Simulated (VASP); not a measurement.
# MgO: G0W0 quasiparticle levels with PBE

Crystal: MgO.

```
Mg O
1.0
     0.00000    2.10217    2.10217
     2.10217    0.00000    2.10217
     2.10217    2.10217    0.00000
Mg O
1 1
Direct
  0.00000 0.00000 0.00000
  0.50000 0.50000 0.50000
```

```json
{
  "Program": "VASP 6.6.1",
  "Task": "G0W0 quasiparticle levels",
  "Functional": "PBE",
  "Potentials or basis": "VASP PAW PBE potentials, release 64 (Mg_GW, O_GW)",
  "Cutoff": "500 eV",
  "k mesh": "8 × 8 × 8",
  "Occupations": "gaussian, width 0.01 eV",
  "Spin": "no spin polarisation",
  "Dipole correction": "no",
  "GW scheme": "G0W0",
  "GW iterations": "1",
  "Cutoff of the response function": "150",
  "Frequency points": "96",
  "Empty bands": "30",
  "Further INCAR settings": "ALGO = EVGW0; EDIFF = 1e-08; NBANDS = 34"
}
```

- Quasiparticle gap: 7.24 eV
- Least direct quasiparticle gap: 7.24 eV
- Band gap of the starting levels on the mesh: 4.78 eV
- Least direct gap of the starting levels on the mesh: 4.78 eV

It took 2.8 min on 1 thread of Intel(R) Xeon(R) 6975P-C (Granite Rapids), with other jobs on the host, peak memory 0.43 GiB.

Caveat: bands, screening cutoff and mesh are small and nothing is extrapolated, so the quasiparticle values aren't converged.
